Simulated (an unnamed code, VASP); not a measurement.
HgTe in VASP and in the unnamed code

```xyz
4
Lattice="2.9664 -3.4784 0.0000 2.9664 3.4784 0.0000 0.0000 0.0000 5.8782" Properties=species:S:1:pos:R:3 pbc="T T T"
Hg    2.9664    1.5691    4.4086
Hg    2.9664   -1.5691    1.4695
Te    2.9664   -1.6454    4.4086
Te    2.9664    1.6454    1.4695
```

Alike in both runs: task single point; functional PBE; k mesh 10 × 10 × 8; occupations gaussian, width 0.15 eV; no spin polarisation.

|  | VASP | unnamed code |
| --- | --- | --- |
| version | VASP 6.6.1 | unnamed code |
| potentials or method | VASP PAW PBE potentials, release 64 (Hg, Te) | scalar-relativistic, plane waves, PAW |
| plane-wave cutoff (eV) | 500 | 420 |
| valence electrons in the cell | 36 | 72 |

```csv
,VASP,unnamed code,unnamed code less VASP
gap on the k mesh at the Fermi level (eV),none,none,-
pressure (GPa),0.7,0.6,-0.09
"traceless stress, the component that is largest in VASP (GPa)",1.57,1.51,-0.057
rms of the force components (eV/Å),0.038,0.038,-0.0003
```

Atom by atom the forces differ by 0.001 eV/Å (rms over components). A gap of «none» marks a metal or a gap that the smearing closes. VASP's potentials hold 36 valence electrons a cell and the unnamed code's 72, so a difference there can come from the potentials and not from the codes.

Neither program's run includes spin-orbit coupling.

Time and hardware:

|  | VASP | unnamed code |
| --- | --- | --- |
| wall time | not given | 44 s |
| run on | 1 core | 2 threads |
| processor | virtual AMD Turin | Intel Xeon at 2.5 GHz (Skylake/Cascade Lake) |
| launch command | `mpirun -np 1 vasp_std > vasp.out` | `dft run input.yaml --threads 2 --pin off --max-ram 5120MiB --backend cpu --events-out ev --progress --plain --runs-dir out` |

Each run was timed once on a shared host, so it is rough. A run may also have computed things that aren't shown. The unnamed code was a development build. These times show the scale of the cost.
